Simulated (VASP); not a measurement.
# ZrAg4Se3 (F-43m) in VASP: single point with PBE

Aim: the single point of ZrAg4Se3 with PBE.

Everything below comes from runs of VASP 6.6.1. Logs are shortened: lines on timing, memory, paths and dates and some standing lists are left out, and cuts for length are marked.

### Step 1. The cell of the first run

It takes space group F-43m (No. 216, cubic). Conventional cell: a = 11.004 Å, b = 11.004 Å, c = 11.004 Å, α = 90.00°, β = 90.00°, γ = 90.00°. Ag (site symmetry 3m) has 2 Se at 2.38 Å within 3.1 Å. Se (site symmetry -43m) has 4 Ag at 2.38 Å within 3.1 Å. Se (site symmetry -43m) has 4 Ag at 2.38 Å within 3.1 Å.

The cell was generated, and may not be a known phase.

### Step 2. Single point, PBE

INCAR reads:

```
PREC = Accurate ; ENCUT = 500
EDIFF = 1E-6 ; ISMEAR = 0
SIGMA = 0.15 ; LREAL = F
LASPH = T ; NELM = 120
ALGO = Normal ; ISIF = 2
LWAVE = F ; LCHARG = F
GGA = PE ; NBANDS = 47
GGA_COMPAT = F
```

KPOINTS reads:

```
regular mesh
0
Gamma
  3 3 3
```

POSCAR reads:

```
ZrAg4Se3
1.0
    0.0000000000      5.5020751811      5.5020751811
    5.5020751811      0.0000000000      5.5020751811
    5.5020751811      5.5020751811      0.0000000000
Zr Ag Se
1 4 3
Direct
    0.0000000000      0.0000000000      0.0000000000
    0.6249977232      0.6249977232      0.6249977232
    0.6249977232      0.6249977232      0.1250068303
    0.6249977232      0.1250068303      0.6249977232
    0.1250068303      0.6249977232      0.6249977232
    0.2500000000      0.2500000000      0.2500000000
    0.5000000000      0.5000000000      0.5000000000
    0.7500000000      0.7500000000      0.7500000000
```

Potentials or basis: VASP PAW PBE potentials, release 64 (Zr_sv, Ag, Se).

On the command line:

```bash
cat potpaw_PBE.64/Zr_sv/POTCAR potpaw_PBE.64/Ag/POTCAR potpaw_PBE.64/Se/POTCAR > POTCAR
mpirun -np 1 vasp_std > vasp.out
```

OUTCAR:

```text
PREC = Accurate
   ENCUT = 500
   EDIFF = 1E-6
   ISMEAR = 0
   LREAL = F
   LASPH = T
   NELM = 120
   ISIF = 2
   GGA = PE

 ion  position               nearest neighbor table
   1  0.000  0.000  0.000-
   2  0.625  0.625  0.625-   7 2.38   8 2.38
   3  0.625  0.625  0.125-   7 2.38   8 2.38
   4  0.625  0.125  0.625-   7 2.38   8 2.38
   5  0.125  0.625  0.625-   7 2.38   8 2.38
   6  0.250  0.250  0.250-
   7  0.500  0.500  0.500-   2 2.38   3 2.38   4 2.38   5 2.38
   8  0.750  0.750  0.750-   3 2.38   4 2.38   5 2.38   2 2.38

  LATTYP: Found a face centered cubic cell.
 ALAT       =    11.0041503622

  Lattice vectors:

 A1 = (   0.0000000000,   5.5020751811,   5.5020751811)
 A2 = (   5.5020751811,   0.0000000000,   5.5020751811)
 A3 = (   5.5020751811,   5.5020751811,   0.0000000000)

Analysis of symmetry for initial positions (statically):
=====================================================================
 Subroutine PRICEL returns:
 Original cell was already a primitive cell.

 Routine SETGRP: Setting up the symmetry group for a
 face centered cubic supercell.

 Subroutine GETGRP returns: Found 24 space group operations
 (whereof 24 operations were pure point group operations)
 out of a pool of 48 trial point group operations.

The static configuration has the point symmetry T_d .

Analysis of symmetry for dynamics (positions and initial velocities):
=====================================================================
 Subroutine PRICEL returns:
 Original cell was already a primitive cell.

 Routine SETGRP: Setting up the symmetry group for a
 face centered cubic supercell.

 Subroutine GETGRP returns: Found 24 space group operations
 (whereof 24 operations were pure point group operations)
 out of a pool of 48 trial point group operations.

The dynamic configuration has the point symmetry T_d .

 Subroutine INISYM returns: Found 24 space group operations
 (whereof 24 operations are pure point group operations),
 and found     1 'primitive' translations

----------------------------------------------------------------------------------------

                                     Primitive cell

  volume of cell :     333.1268

  direct lattice vectors                    reciprocal lattice vectors
     0.000000000  5.502075181  5.502075181    -0.090874803  0.090874803  0.090874803
     5.502075181  0.000000000  5.502075181     0.090874803 -0.090874803  0.090874803
     5.502075181  5.502075181  0.000000000     0.090874803  0.090874803 -0.090874803

  length of vectors
     7.781109342  7.781109342  7.781109342     0.157399776  0.157399776  0.157399776

  position of ions in fractional coordinates (direct lattice)
     0.000000000  0.000000000  0.000000000
     0.624997723  0.624997723  0.624997723
     0.624997723  0.624997723  0.125006830
     0.624997723  0.125006830  0.624997723
     0.125006830  0.624997723  0.624997723
     0.250000000  0.250000000  0.250000000
     0.500000000  0.500000000  0.500000000
     0.750000000  0.750000000  0.750000000

  ion indices of the primitive-cell ions
   primitive index   ion index
                 1           1
                 2           2
                 3           3
                 4           4
                 5           5
                 6           6
                 7           7
                 8           8

----------------------------------------------------------------------------------------

 KPOINTS: regular mesh

Automatic generation of k-mesh.
 Grid dimensions read from file:
 generate k-points for:    3    3    3

 Generating k-lattice:

  Cartesian coordinates                     Fractional coordinates (reciprocal lattice)
    -0.030291601  0.030291601  0.030291601     0.333333333  0.000000000  0.000000000
     0.030291601 -0.030291601  0.030291601     0.000000000  0.333333333  0.000000000
     0.030291601  0.030291601 -0.030291601     0.000000000  0.000000000  0.333333333

  Length of vectors
     0.052466592  0.052466592  0.052466592

  Shift w.r.t. Gamma in fractional coordinates (k-lattice)
     0.000000000  0.000000000  0.000000000

 Subroutine IBZKPT returns following result:
 ===========================================

 Found      4 irreducible k-points:

 Following reciprocal coordinates:
            Coordinates               Weight
  0.000000  0.000000  0.000000      1.000000
  0.333333  0.000000  0.000000      8.000000
  0.333333  0.333333  0.000000      6.000000
 -0.333333  0.333333  0.000000     12.000000
   k-points           NKPTS =      4   k-points in BZ     NKDIM =      4   number of bands    NBANDS=     47
   number of dos      NEDOS =    301   number of ions     NIONS =      8
   total plane-waves  NPLWV = 216000
   dimension x,y,z NGX =    60 NGY =   60 NGZ =   60
   dimension x,y,z NGXF=   120 NGYF=  120 NGZF=  120
   ions per type =               1   4   3
   NGX,Y,Z   is equivalent  to a cutoff of  12.82, 12.82, 12.82 a.u.
   NGXF,Y,Z  is equivalent  to a cutoff of  25.64, 25.64, 25.64 a.u.
 SYSTEM =  unknown system
   PREC   = accura    normal or accurate (medium, high low for compatibility)
   ISTART =      0    job   : 0-new  1-cont  2-samecut
   ICHARG =      2    charge: 1-file 2-atom 10-const
   ISPIN  =      1    spin polarized calculation?
   LNONCOLLINEAR =      F non collinear calculations
   LSORBIT =      F    spin-orbit coupling
   LASPH  =      T    aspherical Exc in radial PAW
   ENCUT  =  500.0 eV  36.75 Ry    6.06 a.u.  14.19 14.19 14.19*2*pi/ulx,y,z
   NELM   =    120;   NELMIN=  2; NELMDL= -5     # of ELM steps
   EDIFF  = 0.1E-05   stopping-criterion for ELM
   LREAL  =      F    real-space projection
   EDIFFG = 0.1E-04   stopping-criterion for IOM
   NSW    =      0    number of steps for IOM
   IBRION =     -1    ionic relax: 0-MD 1-quasi-New 2-CG
   NFREE  =      0    steps in history (QN), initial steepest desc. (CG)
   ISIF   =      2    stress and relaxation
   ISYM   =      2    0-nonsym 1-usesym 2-fastsym
   POTIM  = 0.5000    time-step for ionic-motion
   TEBEG  =    0.0;   TEEND  =   0.0 temperature during run
   PSTRESS=    0.0 pullay stress
   NELECT =      74.0000    total number of electrons
   NUPDOWN=      -1.0000    fix difference up-down
   EMIN   =  10.00;   EMAX   =-10.00  energy-range for DOS
   EFERMI =   0.00;   METHOD = LEGACY
   ISMEAR =     0;   SIGMA  =   0.15  broadening in eV -4-tet -1-fermi 0-gaus
   EFERMI_NEDOS =   21; number of points for ismear=-14 and -15
   IALGO  =     38    algorithm
   IMIX   =      4    mixing-type and parameters
     AMIX     =   0.40;   BMIX     =  1.00
     AMIX_MAG =   1.60;   BMIX_MAG =  1.00
  volume/ion in A,a.u.               =      41.64       281.01
  Fermi-wavevector in a.u.,A,eV,Ry     =   0.991476  1.873618 13.374863  0.983025
  Thomas-Fermi vector in A             =   2.123220
   LORBIT       =      0    0 simple, 1 ext, 2 COOP (PROOUT), +10 PAW based schemes
   GGA     = PE    functional components
   LHFCALC =     F    Hartree Fock is set to
   AEXX    =    0.0000 exact exchange contribution
   IVDW    =     0    specifies the selected vdW correction
   LEPSILON=     F    determine dielectric tensor
   LRPA    =     F    only Hartree local field effects (RPA)
 non-spin polarized calculation
 Gauss-broadening in eV      SIGMA  =   0.15
  energy-cutoff  :      500.00
  volume of cell :      333.13
 maximum number of plane-waves:      8492
 NGX is ok and might be reduce to    60

 number of electron      74.0000010 magnetization

 Free energy of the ion-electron system (eV)
  ---------------------------------------------------
  ext. energy  EPLUGINS =         0.00000000
  ---------------------------------------------------
  free energy    TOTEN  =       -21.86684327 eV

  energy without entropy =      -21.65681908  energy(sigma->0) =      -21.76183117

 E-fermi :   0.9446     XC(G=0):  -7.3479

 val. band max:        0.9324779150   @ k =   0.3333   0.3333   0.0000
 cond. band min:       0.9619587274   @ k =  -0.3333   0.3333   0.0000
 fundamental gap:      0.0294808125
 Fermi energy:         0.9446211079

 k-point     1 :       0.0000    0.0000    0.0000
  band No.  band energies     occupation
      1     -50.0177      2.00000
      2     -27.9835      2.00000
      3     -27.9835      2.00000
      4     -27.9835      2.00000
      5     -12.9332      2.00000
      6     -12.1114      2.00000
[... 39 lines left out ...]
     46       3.6536      0.00000
     47       4.1106      0.00000

 k-point     2 :       0.3333    0.0000    0.0000
  band No.  band energies     occupation
      1     -50.0177      2.00000
      2     -27.9835      2.00000
      3     -27.9835      2.00000
      4     -27.9835      2.00000
      5     -12.8260      2.00000
      6     -12.2563      2.00000
[... 39 lines left out ...]
     46       4.6148      0.00000
     47       4.9790      0.00000

 k-point     3 :       0.3333    0.3333    0.0000
  band No.  band energies     occupation
      1     -50.0177      2.00000
      2     -27.9835      2.00000
      3     -27.9835      2.00000
      4     -27.9835      2.00000
      5     -12.7764      2.00000
      6     -12.3183      2.00000
[... 39 lines left out ...]
     46       4.0730      0.00000
     47       4.6742      0.00000

 k-point     4 :      -0.3333    0.3333    0.0000
  band No.  band energies     occupation
      1     -50.0177      2.00000
      2     -27.9835      2.00000
      3     -27.9835      2.00000
      4     -27.9835      2.00000
      5     -12.7085      2.00000
      6     -12.3984      2.00000
[... 39 lines left out ...]
     46       4.0967      0.00000
     47       4.8145      0.00000

------------------------ aborting loop because EDIFF is reached ----------------------------------------

  FORCE on cell =-STRESS in cart. coord.  units (eV):
  Direction    XX          YY          ZZ          XY          YZ          ZX
  --------------------------------------------------------------------------------------
  -------------------------------------------------------------------------------------
  Total        0.7131738      0.7131738      0.7131738      0.0000000      0.0000000      0.0000000
  in kB        3.4300180      3.4300180      3.4300180      0.0000000      0.0000000      0.0000000
  external PRESSURE =       3.4300180 kB  Pullay stress =       0.0000000 kB

 VOLUME and BASIS-vectors are now :
 -----------------------------------------------------------------------------
  energy-cutoff  :      500.00
  volume of cell :      333.13
      direct lattice vectors                 reciprocal lattice vectors
     0.000000000  5.502075181  5.502075181    -0.090874803  0.090874803  0.090874803
     5.502075181  0.000000000  5.502075181     0.090874803 -0.090874803  0.090874803
     5.502075181  5.502075181  0.000000000     0.090874803  0.090874803 -0.090874803

 POSITION                                       TOTAL-FORCE (eV/Angst)
 -----------------------------------------------------------------------------------
      0.00000      0.00000      0.00000         0.000000      0.000000      0.000000
      6.87757      6.87757      6.87757        -0.004013     -0.004013     -0.004013
      4.12658      4.12658      6.87757         0.004013      0.004013     -0.004013
      4.12658      6.87757      4.12658         0.004013     -0.004013      0.004013
      6.87757      4.12658      4.12658        -0.004013      0.004013      0.004013
      2.75104      2.75104      2.75104         0.000000      0.000000      0.000000
      5.50208      5.50208      5.50208        -0.000000      0.000000      0.000000
      8.25311      8.25311      8.25311        -0.000000      0.000000      0.000000
 -----------------------------------------------------------------------------------
    total drift:                                0.000000      0.000000      0.000000

  FREE ENERGIE OF THE ION-ELECTRON SYSTEM (eV)
  ---------------------------------------------------
  free  energy   TOTEN  =       -21.8668432680 eV

  energy  without entropy=      -21.6568190761  energy(sigma->0) =      -21.76183117
```

It took 2.3 min on 1 thread of Intel Xeon (Emerald Rapids), shared host; peak memory 0.5 GiB.

What came out:

```
Free energy            : -21.8668 eV
Pressure               : 0.3 GPa
Band gap on the k mesh : zero (bands 37 and 38 overlap by 0.12 eV)
```

The gap in the log of VASP goes by the Fermi energy; the results here count the filled bands.